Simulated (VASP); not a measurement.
# SiGe3 (P1) in VASP: a series of runs

Runs on SiGe3. Level: PBEsol. Tasks: single point.

All numbers are computed with VASP 6.6.1; they aren't measurements. Logs are shortened: lines on timing, memory, paths and dates and some standing lists are left out, and cuts for length are marked.

## Step 1: The cell of the first run

The typed cell holds 4 atoms: a = 6.861 Å, b = 6.861 Å, c = 6.861 Å, α = 33.62°, β = 33.62°, γ = 33.62°.

## Step 2: Single point, PBEsol

INCAR

```
PREC = Accurate
ENCUT = 520
EDIFF = 1E-7
ISMEAR = -1
SIGMA = 0.052
LREAL = False
LASPH = True
NELM = 80
ALGO = Normal
ISIF = 2
LWAVE = False
LCHARG = False
GGA = PS
NBANDS = 31
```

KPOINTS

```
regular mesh
0
Gamma
  4 4 4
```

POSCAR

```
SiGe3
1.0
    1.9838896615      1.1453992301      6.4671925875
   -1.9838896615      1.1453992301      6.4671925875
    0.0000000000     -2.2907984603      6.4671925875
Si Ge
1 3
Direct
    0.9837167230     -0.0163519999      0.0150304838
    0.5061750484      0.5009237483      0.4971175798
    0.3761568153      0.3783973633      0.3715066122
    0.8739122533      0.8769497206      0.8755108718
```

Potentials or basis: VASP PAW PBE potentials, release 64 (Si, Ge_d).

Run with:

```bash
> cat potpaw_PBE.64/Si/POTCAR potpaw_PBE.64/Ge_d/POTCAR > POTCAR
> mpirun -np 1 vasp_std > vasp.out
```

OUTCAR:

```text
PREC = Accurate
   ENCUT = 520
   EDIFF = 1E-7
   ISMEAR = -1
   LREAL = False
   LASPH = True
   NELM = 80
   ISIF = 2
   GGA = PS

 ion  position               nearest neighbor table
   1  0.984  0.984  0.015-   4 2.30   3 2.43   3 2.44   3 2.55
   2  0.506  0.501  0.497-   4 2.41   4 2.42   4 2.44   3 2.45
   3  0.376  0.378  0.372-   1 2.43   1 2.44   2 2.45   1 2.55
   4  0.874  0.877  0.876-   1 2.30   2 2.41   2 2.42   2 2.44

  LATTYP: Found a trigonal (rhomboedric) cell.
 ALAT       =     6.8609283300
 COS(alpha) =     0.8327757492

  Lattice vectors:

 A1 = (   1.9838896615,   1.1453992301,   6.4671925875)
 A2 = (  -1.9838896615,   1.1453992301,   6.4671925875)
 A3 = (   0.0000000000,  -2.2907984603,   6.4671925875)

Analysis of symmetry for initial positions (statically):
=====================================================================
 Subroutine PRICEL returns:
 Original cell was already a primitive cell.

 Routine SETGRP: Setting up the symmetry group for a
 trigonal (rhombohedral) supercell.

 Subroutine GETGRP returns: Found  1 space group operations
 (whereof  1 operations were pure point group operations)
 out of a pool of 12 trial point group operations.

The static configuration has the point symmetry C_1 .

Analysis of symmetry for dynamics (positions and initial velocities):
=====================================================================
 Subroutine PRICEL returns:
 Original cell was already a primitive cell.

 Routine SETGRP: Setting up the symmetry group for a
 trigonal (rhombohedral) supercell.

 Subroutine GETGRP returns: Found  1 space group operations
 (whereof  1 operations were pure point group operations)
 out of a pool of 12 trial point group operations.

The dynamic configuration has the point symmetry C_1 .

 Subroutine INISYM returns: Found  1 space group operations
 (whereof  1 operations are pure point group operations),
 and found     1 'primitive' translations

----------------------------------------------------------------------------------------

                                     Primitive cell

  volume of cell :      88.1742

  direct lattice vectors                    reciprocal lattice vectors
     1.983889661  1.145399230  6.467192587     0.252030145  0.145509672  0.051542200
    -1.983889661  1.145399230  6.467192587    -0.252030145  0.145509672  0.051542200
     0.000000000 -2.290798460  6.467192587     0.000000000 -0.291019345  0.051542200

  length of vectors
     6.860928330  6.860928330  6.860928330     0.295548401  0.295548401  0.295548401

  position of ions in fractional coordinates (direct lattice)
     0.983716723  0.983648000  0.015030484
     0.506175048  0.500923748  0.497117580
     0.376156815  0.378397363  0.371506612
     0.873912253  0.876949721  0.875510872

  ion indices of the primitive-cell ions
   primitive index   ion index
                 1           1
                 2           2
                 3           3
                 4           4

----------------------------------------------------------------------------------------

 KPOINTS: regular mesh

Automatic generation of k-mesh.
 Grid dimensions read from file:
 generate k-points for:    4    4    4

 Generating k-lattice:

  Cartesian coordinates                     Fractional coordinates (reciprocal lattice)
     0.063007536  0.036377418  0.012885550     0.250000000  0.000000000  0.000000000
    -0.063007536  0.036377418  0.012885550     0.000000000  0.250000000  0.000000000
     0.000000000 -0.072754836  0.012885550     0.000000000  0.000000000  0.250000000

  Length of vectors
     0.073887100  0.073887100  0.073887100

  Shift w.r.t. Gamma in fractional coordinates (k-lattice)
     0.000000000  0.000000000  0.000000000

 Subroutine IBZKPT returns following result:
 ===========================================

 Found     36 irreducible k-points:

 Following reciprocal coordinates:
            Coordinates               Weight
  0.000000  0.000000  0.000000      1.000000
  0.250000  0.000000 -0.000000      2.000000
  0.000000  0.250000 -0.000000      2.000000
  0.000000  0.000000  0.250000      2.000000
  0.500000  0.000000 -0.000000      1.000000
  0.000000  0.500000 -0.000000      1.000000
[... 16 lines left out ...]
  0.250000  0.250000  0.250000      2.000000
  0.500000  0.250000  0.250000      2.000000
 [... further k-points ...]
   k-points           NKPTS =     36   k-points in BZ     NKDIM =     36   number of bands    NBANDS=     31
   number of dos      NEDOS =    301   number of ions     NIONS =      4
   total plane-waves  NPLWV = 157464
   dimension x,y,z NGX =    54 NGY =   54 NGZ =   54
   dimension x,y,z NGXF=   108 NGYF=  108 NGZF=  108
   ions per type =               1   3
   NGX,Y,Z   is equivalent  to a cutoff of  13.08, 13.08, 13.08 a.u.
   NGXF,Y,Z  is equivalent  to a cutoff of  26.17, 26.17, 26.17 a.u.
 SYSTEM =  unknown system
   PREC   = accura    normal or accurate (medium, high low for compatibility)
   ISTART =      0    job   : 0-new  1-cont  2-samecut
   ICHARG =      2    charge: 1-file 2-atom 10-const
   ISPIN  =      1    spin polarized calculation?
   LNONCOLLINEAR =      F non collinear calculations
   LSORBIT =      F    spin-orbit coupling
   LASPH  =      T    aspherical Exc in radial PAW
   ENCUT  =  520.0 eV  38.22 Ry    6.18 a.u.  12.76 12.76 12.76*2*pi/ulx,y,z
   NELM   =     80;   NELMIN=  2; NELMDL= -5     # of ELM steps
   EDIFF  = 0.1E-06   stopping-criterion for ELM
   LREAL  =      F    real-space projection
   EDIFFG = 0.1E-05   stopping-criterion for IOM
   NSW    =      0    number of steps for IOM
   IBRION =     -1    ionic relax: 0-MD 1-quasi-New 2-CG
   NFREE  =      0    steps in history (QN), initial steepest desc. (CG)
   ISIF   =      2    stress and relaxation
   ISYM   =      2    0-nonsym 1-usesym 2-fastsym
   POTIM  = 0.5000    time-step for ionic-motion
   TEBEG  =    0.0;   TEEND  =   0.0 temperature during run
   PSTRESS=    0.0 pullay stress
   NELECT =      46.0000    total number of electrons
   NUPDOWN=      -1.0000    fix difference up-down
   EMIN   =  10.00;   EMAX   =-10.00  energy-range for DOS
   EFERMI =   0.00;   METHOD = LEGACY
   ISMEAR =    -1;   SIGMA  =   0.05  broadening in eV -4-tet -1-fermi 0-gaus
   EFERMI_NEDOS =   21; number of points for ismear=-14 and -15
   IALGO  =     38    algorithm
   IMIX   =      4    mixing-type and parameters
     AMIX     =   0.40;   BMIX     =  1.00
     AMIX_MAG =   1.60;   BMIX_MAG =  1.00
  volume/ion in A,a.u.               =      22.04       148.76
  Fermi-wavevector in a.u.,A,eV,Ry     =   1.317893  2.490457 23.631185  1.736843
  Thomas-Fermi vector in A             =   2.447902
   LORBIT       =      0    0 simple, 1 ext, 2 COOP (PROOUT), +10 PAW based schemes
   GGA     = PS    functional components
   LHFCALC =     F    Hartree Fock is set to
   AEXX    =    0.0000 exact exchange contribution
   IVDW    =     0    specifies the selected vdW correction
   LEPSILON=     F    determine dielectric tensor
   LRPA    =     F    only Hartree local field effects (RPA)
 non-spin polarized calculation
  energy-cutoff  :      520.00
  volume of cell :       88.17
 maximum number of plane-waves:      2425
 NGX is ok and might be reduce to    54
   NGX = 25   NGY = 25   NGZ = 25

 number of electron      46.0000005 magnetization

 Free energy of the ion-electron system (eV)
  ---------------------------------------------------
  ext. energy  EPLUGINS =         0.00000000
  ---------------------------------------------------
  free energy    TOTEN  =       -20.11879264 eV

  energy without entropy =      -20.11401315  energy(sigma->0) =      -20.11640289

 E-fermi :   5.2011     XC(G=0):  -9.9790

 val. band max:        5.0792684989   @ k =   0.0000   0.0000   0.0000
 cond. band min:       5.2070028219   @ k =   0.5000   0.5000  -0.0000
 fundamental gap:      0.1277343229
 Fermi energy:         5.2011082826

 k-point     1 :       0.0000    0.0000    0.0000
  band No.  band energies     occupation
      1     -19.7237      2.00000
      2     -19.7136      2.00000
      3     -19.6467      2.00000
      4     -19.6459      2.00000
      5     -19.6416      2.00000
      6     -19.5623      2.00000
[... 23 lines left out ...]
     30       8.8870      0.00000
     31      11.5809      0.00000

 k-point     2 :       0.2500    0.0000   -0.0000
  band No.  band energies     occupation
      1     -19.7350      2.00000
      2     -19.7191      2.00000
      3     -19.6594      2.00000
      4     -19.6196      2.00000
      5     -19.6175      2.00000
      6     -19.5435      2.00000
[... 23 lines left out ...]
     30      10.6687      0.00000
     31      11.7796      0.00000

 k-point     3 :       0.0000    0.2500   -0.0000
  band No.  band energies     occupation
      1     -19.7350      2.00000
      2     -19.7229      2.00000
      3     -19.6614      2.00000
      4     -19.6184      2.00000
      5     -19.6147      2.00000
      6     -19.5439      2.00000
[... 23 lines left out ...]
     30      10.6070      0.00000
     31      11.7583      0.00000

 k-point     4 :       0.0000    0.0000    0.2500
  band No.  band energies     occupation
      1     -19.7329      2.00000
      2     -19.7258      2.00000
      3     -19.6621      2.00000
      4     -19.6173      2.00000
      5     -19.6147      2.00000
      6     -19.5433      2.00000
[... 635 lines left out ...]
     30      14.5907      0.00000
     31      14.6174      0.00000

 k-point    23 :       0.2500    0.2500    0.2500
  band No.  band energies     occupation
      1     -19.7238      2.00000
      2     -19.7137      2.00000
      3     -19.6466      2.00000
      4     -19.6458      2.00000
      5     -19.6415      2.00000
      6     -19.5624      2.00000
[... 23 lines left out ...]
     30       8.9483      0.00000
     31      12.3273      0.00000

 k-point    24 :       0.5000    0.2500    0.2500
  band No.  band energies     occupation
      1     -19.7351      2.00000
      2     -19.7191      2.00000
      3     -19.6593      2.00000
      4     -19.6195      2.00000
      5     -19.6173      2.00000
      6     -19.5437      2.00000
[... 23 lines left out ...]
     30      10.8524      0.00000
     31      10.9373      0.00000

 [... further k-points ...]

------------------------ aborting loop because EDIFF is reached ----------------------------------------

  FORCE on cell =-STRESS in cart. coord.  units (eV):
  Direction    XX          YY          ZZ          XY          YZ          ZX
  --------------------------------------------------------------------------------------
  -------------------------------------------------------------------------------------
  Total        0.1863825     -0.3488442      0.8929573     -0.1679257     -0.2294228      0.1102409
  in kB        3.3866813     -6.3387064     16.2255658     -3.0513102     -4.1687482      2.0031428
  external PRESSURE =       4.4245136 kB  Pullay stress =       0.0000000 kB

 VOLUME and BASIS-vectors are now :
 -----------------------------------------------------------------------------
  energy-cutoff  :      520.00
  volume of cell :       88.17
      direct lattice vectors                 reciprocal lattice vectors
     1.983889661  1.145399230  6.467192587     0.252030145  0.145509672  0.051542200
    -1.983889661  1.145399230  6.467192587    -0.252030145  0.145509672  0.051542200
     0.000000000 -2.290798460  6.467192587     0.000000000 -0.291019345  0.051542200

 POSITION                                       TOTAL-FORCE (eV/Angst)
 -----------------------------------------------------------------------------------
      0.00014      2.21899     12.82053        -0.043885      0.644641      1.654286
      0.01042      0.01473      9.72806        -0.186131     -0.207895     -0.318188
     -0.00445      0.01322      7.28245         0.047203     -0.636427     -0.929970
     -0.00603     -0.00018     16.98526         0.182813      0.199681     -0.406127
 -----------------------------------------------------------------------------------
    total drift:                               -0.000023     -0.000035     -0.000290

  FREE ENERGIE OF THE ION-ELECTRON SYSTEM (eV)
  ---------------------------------------------------
  free  energy   TOTEN  =       -20.1187926379 eV

  energy  without entropy=      -20.1140131518  energy(sigma->0) =      -20.11640289
```

Wall time 2.9 min (1 thread of Intel Xeon 6975P-C (Granite Rapids), shared host); peak memory 0.41 GiB.

What came out:

| Quantity | Value |
| --- | --- |
| Free energy | -20.1188 eV |
| Pressure | 0.4 GPa |
| Largest force | 1.776 eV/Å |
| Band gap on the k mesh | zero (band 23 reaches 5.33 eV, above the bottom of band 24 at 5.21 eV) |

Forces on the atoms (eV/Å):
```
Si  -0.044  0.645  1.654
Ge  -0.186 -0.208 -0.318
Ge   0.047 -0.636 -0.930
Ge   0.183  0.200 -0.406
```

Caveat: the k points lie up to 0.46 Å⁻¹ apart; the PAW data sets were made with another functional, which shifts forces and pressure a little.

## Step 3: Single point, PBEsol

INCAR

```
SYSTEM = SiGe3
ALGO = Normal
EDIFF = 1E-6
ENCUT = 520
GGA = PS
ISIF = 2
ISMEAR = -1
LASPH = .True.
LCHARG = .True.
LELF = .True.
LREAL = .False.
LVHAR = .True.
LWAVE = .False.
NBANDS = 31
NELM = 100
PREC = Accurate
SIGMA = 0.052
```

KPOINTS

```
k-points
0
Gamma
  4 4 4
  0 0 0
```

POSCAR

```
SiGe3
1.0
    1.9838896615      1.1453992301      6.4671925875
   -1.9838896615      1.1453992301      6.4671925875
    0.0000000000     -2.2907984603      6.4671925875
Si Ge
1 3
Direct
    0.9791951931     -0.0193628610      0.0223966512
    0.5096672923      0.5018200816      0.4954018780
    0.3753319524      0.3791713797      0.3734573558
    0.8729931422      0.8764434349      0.8724278208
```

Potentials or basis: VASP PAW PBE potentials, release 64 (Si, Ge_d).

Run with:

```bash
> cat potpaw_PBE.64/Si/POTCAR potpaw_PBE.64/Ge_d/POTCAR > POTCAR
> mpirun -np 1 vasp_std > vasp.out
```

Run time: 2.1 min. Hardware: 1 thread of Intel Xeon 6975P-C (Granite Rapids), shared host; peak memory 0.41 GiB.

Results (log left out):

```
Free energy            : -20.0847 eV
Pressure               : 0.6 GPa
Largest force          : 1.649 eV/Å
Band gap on the k mesh : zero (band 23 reaches 5.26 eV, above the bottom of band 24 at 5.23 eV)
```

Forces on the atoms (eV/Å):
```
Si  -0.048  0.776  1.454
Ge  -0.272 -0.264 -0.572
Ge   0.054 -0.751 -0.979
Ge   0.267  0.239  0.097
```

Stress tensor (GPa, compression positive):
```
 1.05 -0.43  0.26
-0.43 -0.02 -0.45
 0.26 -0.45  0.71
```

Levels at points of the mesh, in eV from the Fermi level:
| k point | band 21 | band 22 | band 23 | band 24 | band 25 | band 26 |
| --- | --- | --- | --- | --- | --- | --- |
| (0.00, 0.00, 0.00) | -0.42 | -0.20 | 0.04 | 0.27 | 0.91 | 2.13 |
| (0.50, 0.00, 0.00) | -3.82 | -2.84 | -2.08 | 1.02 | 1.49 | 3.93 |
| (0.00, 0.50, 0.00) | -3.85 | -2.79 | -2.07 | 1.10 | 1.51 | 3.91 |
| (0.00, 0.00, 0.50) | -3.91 | -2.78 | -2.30 | 1.10 | 1.27 | 3.99 |
| (0.50, 0.50, 0.00) | -3.12 | -1.65 | -1.46 | 0.01 | 0.44 | 0.77 |
| (0.50, 0.00, 0.50) | -3.20 | -1.64 | -1.26 | 0.07 | 0.45 | 0.79 |
| (0.00, 0.50, 0.50) | -3.24 | -1.67 | -1.26 | 0.06 | 0.42 | 0.78 |
| (0.50, 0.50, 0.50) | -1.13 | -1.04 | -0.41 | 0.38 | 1.28 | 3.05 |

Caveat: the k points lie up to 0.46 Å⁻¹ apart; the PAW data sets were made with another functional, which shifts forces and pressure a little.

## Step 4: Single point, PBEsol

INCAR

```
SYSTEM = SiGe3
PREC = Accurate ; ENCUT = 520
EDIFF = 1E-6 ; ISMEAR = -1
SIGMA = 0.052 ; LREAL = .False.
LASPH = .True. ; NELM = 80
ALGO = Normal ; ISIF = 2
LWAVE = .False. ; LCHARG = .True.
GGA = PS ; LELF = .True.
LVHAR = .True. ; NBANDS = 31
```

KPOINTS

```
regular mesh
0
Gamma
  4 4 4
  0 0 0
```

POSCAR

```
SiGe3
1.0
    1.9838896615      1.1453992301      6.4671925875
   -1.9838896615      1.1453992301      6.4671925875
    0.0000000000     -2.2907984603      6.4671925875
Si Ge
1 3
Direct
    0.9876463539     -0.0076453895      0.0183365542
    0.5093107055      0.5027387674      0.4949766235
    0.3702557035      0.3749742119      0.3803594190
    0.8751580033      0.8751907672      0.8675211585
```

Run with:

```bash
> cat potpaw_PBE.64/Si/POTCAR potpaw_PBE.64/Ge_d/POTCAR > POTCAR
> mpirun -np 1 vasp_std > vasp.out
```

It took 2.6 min on 1 thread of Intel Xeon 6975P-C (Granite Rapids), shared host; peak memory 0.41 GiB.

The run converged. Its results:

| Quantity | Value |
| --- | --- |
| Free energy | -20.1902 eV |
| Pressure | 0.3 GPa |
| Largest force | 1.026 eV/Å |
| Band gap on the k mesh | 0.12 eV, direct |

Forces in eV/Å, atoms in the order of the input:
```
Si   0.005  0.517 -0.030
Ge  -0.176 -0.122 -0.624
Ge   0.009 -0.451 -0.357
Ge   0.162  0.056  1.011
```

Stress tensor (GPa, compression positive):
```
 1.93 -0.22  0.14
-0.22  1.27 -0.25
 0.14 -0.25 -2.32
```

Levels at points of the mesh, in eV from the valence-band top:
| k point | band 19 | band 20 | band 21 | band 22 | band 23 | band 24 | band 25 | band 26 | band 27 | band 28 |
| --- | --- | --- | --- | --- | --- | --- | --- | --- | --- | --- |
| (0.00, 0.00, 0.00) | -1.58 | -1.48 | -0.30 | -0.15 | 0.00 | 0.12 | 0.84 | 2.24 | 2.38 | 2.50 |
| (0.50, 0.00, 0.00) | -7.05 | -3.83 | -3.65 | -2.73 | -2.35 | 1.11 | 1.28 | 3.98 | 4.31 | 5.26 |
| (0.00, 0.50, 0.00) | -7.04 | -3.79 | -3.67 | -2.69 | -2.35 | 1.16 | 1.28 | 4.00 | 4.25 | 5.32 |
| (0.00, 0.00, 0.50) | -6.79 | -3.79 | -3.70 | -2.70 | -2.45 | 1.14 | 1.16 | 4.09 | 4.27 | 5.22 |
| (0.50, 0.50, 0.00) | -7.36 | -3.23 | -3.09 | -1.61 | -1.37 | 0.24 | 0.41 | 0.76 | 3.30 | 3.62 |
| (0.50, 0.00, 0.50) | -7.57 | -3.20 | -3.14 | -1.55 | -1.36 | 0.30 | 0.45 | 0.71 | 3.38 | 3.63 |
| (0.00, 0.50, 0.50) | -7.55 | -3.21 | -3.13 | -1.57 | -1.34 | 0.28 | 0.45 | 0.71 | 3.34 | 3.64 |
| (0.50, 0.50, 0.50) | -4.33 | -1.18 | -1.12 | -1.03 | -0.78 | 0.41 | 1.00 | 3.13 | 3.39 | 3.54 |

Caveat: the k points lie up to 0.46 Å⁻¹ apart; the PAW data sets were made with another functional, which shifts forces and pressure a little. A k mesh can miss the band edges.
